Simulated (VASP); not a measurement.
Write the native input for VASP 6.6.1 that does the following.

- Task: single point
- Functional: PBE
- Potentials or basis: VASP PAW PBE potentials, release 64 (Mg)
- Cutoff: 520 eV
- k mesh: 13 × 13 × 13
- Occupations: fermi-dirac, width 0.08 eV
- Spin: no spin polarisation
- Dipole correction: no
- Further INCAR settings: ALGO = Normal; EDIFF = 1e-06; NBANDS = 7

The structure of Mg lies in POSCAR:

```
Mg
1.0
    0.0000000000      2.3055459517      2.3055459517
    2.3055459517      0.0000000000      2.3055459517
    2.3055459517      2.3055459517      0.0000000000
Mg
1
Direct
    0.0000000000      0.0000000000      0.0000000000
```

This cell differs from its parent crystal: volume scaled by 1.06.

One way to write it, as run:

INCAR

```
SYSTEM = Mg
ALGO = Normal
EDIFF = 1E-6
ENCUT = 520
GGA = PE
ISIF = 2
ISMEAR = -1
LASPH = .True.
LCHARG = .False.
LREAL = .False.
LWAVE = .False.
NBANDS = 7
NELM = 80
PREC = Accurate
SIGMA = 0.08
```

KPOINTS

```
k-points
0
Gamma
  13 13 13
  0 0 0
```

Potentials or basis: VASP PAW PBE potentials, release 64 (Mg).

The run is started by

```bash
$ cat potpaw_PBE.64/Mg/POTCAR > POTCAR
$ mpirun -np 1 vasp_std > vasp.out
```

It gave:

```json
{
  "Pressure": "-1.9 GPa",
  "Band gap on the k mesh": "zero (band 1 reaches 3.08 eV, above the bottom of band 2 at 1.26 eV)"
}
```

Run time: 5.4 s on 1 thread of Intel(R) Xeon(R) Platinum 8375C CPU @ 2.90GHz (Ice Lake), with other jobs on the host, peak memory 0.14 GiB.
